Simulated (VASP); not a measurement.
# Ra2PCl (R-3m) in VASP: notebook, part 2 of 2

VASP 6.6.1. The steps go on from the part before.

### 4 Single point, PBEsol

This run uses another cell than the first one, of 37.29 Å³/atom.

INCAR reads:

```
ALGO = Normal
EDIFF = 1E-6
ENCUT = 520
GGA = PS
ISIF = 2
ISMEAR = 0
LASPH = T
LCHARG = T
LELF = T
LREAL = F
LVHAR = T
LWAVE = F
NBANDS = 24
NELM = 100
PREC = Accurate
SIGMA = 0.05
```

KPOINTS reads:

```
k-points
0
Gamma
  6 6 6
```

POSCAR reads:

```
Ra2PCl
1.0
    2.3638993300      1.3647979145      7.7048237779
   -2.3638993300      1.3647979145      7.7048237779
    0.0000000000     -2.7295958291      7.7048237779
Ra P Cl
2 1 1
Direct
    0.2417209028      0.2417209028      0.2417209028
    0.7582790972      0.7582790972      0.7582790972
    0.5000000000      0.5000000000      0.5000000000
    0.0000000000      0.0000000000      0.0000000000
```

Launch:

```sh
$ cat potpaw_PBE.64/Ra_sv/POTCAR potpaw_PBE.64/P/POTCAR potpaw_PBE.64/Cl/POTCAR > POTCAR
$ mpirun -np 1 vasp_std > vasp.out
```

Run time: 3.7 min. Hardware: 1 thread of Intel Xeon 6975P-C (Granite Rapids), shared host; peak memory 0.6 GiB.

The run converged. Its results:

```yaml
Free_energy: -17.0426 eV
Pressure: 0.0 GPa
Band_gap_on_the_k_mesh: 1.12 eV
```

Levels at points of the mesh, in eV from the valence-band top:
| k point | band 14 | band 15 | band 16 | band 17 | band 18 | band 19 |
| --- | --- | --- | --- | --- | --- | --- |
| (0.00, 0.00, 0.00) | -0.96 | -0.16 | -0.16 | 1.31 | 2.90 | 2.90 |
| (0.50, 0.00, 0.00) | -1.04 | -0.08 | -0.06 | 1.99 | 2.61 | 3.78 |
| (0.50, 0.50, 0.00) | -0.82 | -0.01 | 0.00 | 1.12 | 3.49 | 4.16 |
| (0.50, 0.50, 0.50) | -1.41 | -0.27 | -0.27 | 2.22 | 2.93 | 3.43 |

Caveat: the PAW data sets were made with another functional, which shifts forces and pressure a little; spin-orbit coupling is left out, which moves the levels of the heavy elements.

### 5 Single point, PBEsol

This run uses another cell than the first one, of 43.02 Å³/atom.

INCAR reads:

```
SYSTEM = Ra2PCl
PREC = Accurate ; ENCUT = 520
EDIFF = 1E-7 ; ISMEAR = 0
SIGMA = 0.05 ; LREAL = .False.
LASPH = .True. ; NELM = 100
ALGO = Normal ; ISIF = 2
LWAVE = .False. ; LCHARG = .False.
GGA = PS ; NBANDS = 24
```

KPOINTS reads:

```
regular mesh
0
Gamma
  4 4 4
  0 0 0
```

POSCAR reads:

```
Ra2PCl
1.0
    2.4769011447      1.4300395426      8.0976670501
   -2.4769011447      1.4300395426      8.0976670501
    0.0000000000     -2.8600790851      8.0976670501
Ra P Cl
2 1 1
Direct
    0.2450000000      0.2450000000      0.2450000000
    0.7550000000      0.7550000000      0.7550000000
    0.5000000000      0.5000000000      0.5000000000
    0.0000000000      0.0000000000      0.0000000000
```

Potentials or basis: VASP PAW PBE potentials, release 64 (Ra_sv, P, Cl).

Launch:

```sh
$ cat potpaw_PBE.64/Ra_sv/POTCAR potpaw_PBE.64/P/POTCAR potpaw_PBE.64/Cl/POTCAR > POTCAR
$ mpirun -np 1 vasp_std > vasp.out
```

OUTCAR:

```text
SYSTEM = Ra2PCl
   PREC = Accurate
   ENCUT = 520
   EDIFF = 1E-7
   ISMEAR = 0
   LREAL = .False.
   LASPH = .True.
   NELM = 100
   ISIF = 2
   GGA = PS

 ion  position               nearest neighbor table
   1  0.245  0.245  0.245-
   2  0.755  0.755  0.755-
   3  0.500  0.500  0.500-
   4  0.000  0.000  0.000-

  LATTYP: Found a trigonal (rhomboedric) cell.
 ALAT       =     8.5879138345
 COS(alpha) =     0.8336311607

[... 531 lines left out ...]

  FORCE on cell =-STRESS in cart. coord.  units (eV):
  Direction    XX          YY          ZZ          XY          YZ          ZX
  --------------------------------------------------------------------------------------
  -------------------------------------------------------------------------------------
  Total       -3.9063482     -3.9063482     -4.7707677      0.0000000     -0.0000000      0.0000000
  in kB      -36.3675164    -36.3675164    -44.4151332      0.0000000     -0.0000000      0.0000000
  external PRESSURE =     -39.0500553 kB  Pullay stress =       0.0000000 kB

 VOLUME and BASIS-vectors are now :
 -----------------------------------------------------------------------------
  energy-cutoff  :      520.00
  volume of cell :      172.09
      direct lattice vectors                 reciprocal lattice vectors
     2.476901145  1.430039543  8.097667050     0.201865141  0.116546894  0.041164119
    -2.476901145  1.430039543  8.097667050    -0.201865141  0.116546894  0.041164119
     0.000000000 -2.860079085  8.097667050     0.000000000 -0.233093788  0.041164119

 POSITION                                       TOTAL-FORCE (eV/Angst)
 -----------------------------------------------------------------------------------
      0.00000      0.00000      5.95179         0.000000     -0.000000     -0.907615
      0.00000      0.00000     18.34122         0.000000      0.000000      0.907615
      0.00000      0.00000     12.14650         0.000000     -0.000000      0.000000
      0.00000      0.00000      0.00000         0.000000      0.000000      0.000000
 -----------------------------------------------------------------------------------
    total drift:                                0.000000      0.000000      0.000000

  FREE ENERGIE OF THE ION-ELECTRON SYSTEM (eV)
  ---------------------------------------------------
  free  energy   TOTEN  =       -16.6393194023 eV

  energy  without entropy=      -16.6393194023  energy(sigma->0) =      -16.63931940
```

stdout:

```text
POSCAR found type information on POSCAR RaP Cl
 POSCAR found :  3 types and       4 ions
 scaLAPACK will be used
 -----------------------------------------------------------------------------
|                                                                             |
|                                                                             |
|     You enforced a specific xc type in the INCAR file but a different       |
|     I HOPE YOU KNOW WHAT YOU ARE DOING!                                     |
|                                                                             |
 -----------------------------------------------------------------------------

 LDA part: xc-table for (Slater+PW92), standard interpolation
 POSCAR, INCAR and KPOINTS ok, starting setup
 FFT: planning ... GRIDC
 FFT: planning ... GRID_SOFT
 FFT: planning ... GRID
 WAVECAR not read
 entering main loop
```

Run time: 2.2 min. Hardware: 1 thread of Intel Xeon 6975P-C (Granite Rapids), shared host; peak memory 0.61 GiB.

What came out:

| Quantity | Value |
| --- | --- |
| Free energy | -16.6393 eV |
| Pressure | -3.9 GPa |
| Largest force | 0.908 eV/Å |
| Band gap on the k mesh | 0.63 eV |

Forces on the atoms (eV/Å):
```
Ra   0.000  0.000 -0.908
Ra   0.000  0.000  0.908
P    0.000  0.000  0.000
Cl   0.000  0.000  0.000
```

Caveat: the cell stands under tension; the PAW data sets were made with another functional, which shifts forces and pressure a little; spin-orbit coupling is left out, which moves the levels of the heavy elements. A k mesh can miss the band edges.

### 6 Summary

```tsv
task	cell	k mesh	cutoff (eV)	gap on the mesh (eV)	pressure (GPa)
single point	a = 8.244 Å, angles 33.5°, 4 atoms, atomic positions A	6 × 6 × 6	520	1.18	-0.6
relaxation of shape and atoms at fixed volume	relaxed from a = 8.299 Å, angles 33.2°, 4 atoms, atomic positions B	6 × 6 × 6	600	1.18	-0.5
single point	a = 8.174 Å, angles 33.6°, 4 atoms, atomic positions C	6 × 6 × 6	520	1.12	0.0
single point	a = 8.588 Å, angles 33.5°, 4 atoms, atomic positions D	4 × 4 × 4	520	0.63	-3.9
```

Alike in all rows: level PBEsol; potentials or basis VASP PAW PBE potentials, release 64 (Ra_sv, P, Cl); no spin polarisation; smearing gaussian 0.05 eV.

Caveats: the PAW data sets were made with another functional, which shifts forces and pressure a little; spin-orbit coupling is left out, which moves the levels of the heavy elements; the cell stands under tension (at least some runs).

Total energies depend on the potentials used, so only differences within one code and one set of settings carry meaning.
